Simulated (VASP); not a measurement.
Wanted: the native input for a VASP 6.6.1 run.

* Task: single point
* Functional: PBE
* Dispersion: D3(BJ)
* Potentials or basis: VASP PAW PBE potentials, release 64 (Ge_d)
* Cutoff: 520 eV
* k mesh: 9 × 9 × 1
* Occupations: gaussian, width 0.1 eV
* Spin: no spin polarisation
* Dipole correction: yes
* Further INCAR settings: ALGO = Normal; EDIFF = 1e-06; NBANDS = 36

The structure of Ge lies in POSCAR:

```
Ge
1.0
    4.0226895311      0.0000000000      0.0000000000
   -2.0113447656      3.4837513255      0.0000000000
    0.0000000000      0.0000000000     18.8685220517
Ge
4
Direct
    0.3333333333      0.6666666667      0.2747571332
    0.6666666667      0.3333333333      0.2384924472
    0.0000000000      1.6666666667      0.5150653573
    0.3333333333      1.3333333333      0.4788006714
```

This cell differs from its parent crystal: layers slid over each other.

One way to write it, as run:

INCAR

```
SYSTEM = Ge
ALGO = Normal
DIPOL = 0.5 0.5 0.377
EDIFF = 1E-6
ENCUT = 520
GGA = PE
IDIPOL = 3
ISIF = 2
ISMEAR = 0
IVDW = 12
LASPH = .TRUE.
LCHARG = .FALSE.
LDIPOL = .TRUE.
LREAL = .FALSE.
LWAVE = .FALSE.
NBANDS = 36
NELM = 60
PREC = Accurate
SIGMA = 0.1
```

KPOINTS

```
k-points
0
G
  9 9 1
  0 0 0
```

Potentials or basis: VASP PAW PBE potentials, release 64 (Ge_d).

Launch:

```bash
$ cat potpaw_PBE.64/Ge_d/POTCAR > POTCAR
$ mpirun -np 1 vasp_std > vasp.out
```

Results of the run:

```
Largest force              : 0.180 eV/Å
Band gap on the k mesh     : 0.32 eV
Dispersion energy per atom : -0.201 eV
```

Caveat: the cell differs from its parent crystal (layers slid over each other).

Run time: 6.4 min on 1 thread of Intel(R) Xeon(R) Platinum 8488C (Sapphire Rapids) (shared host), peak memory 0.52 GiB.
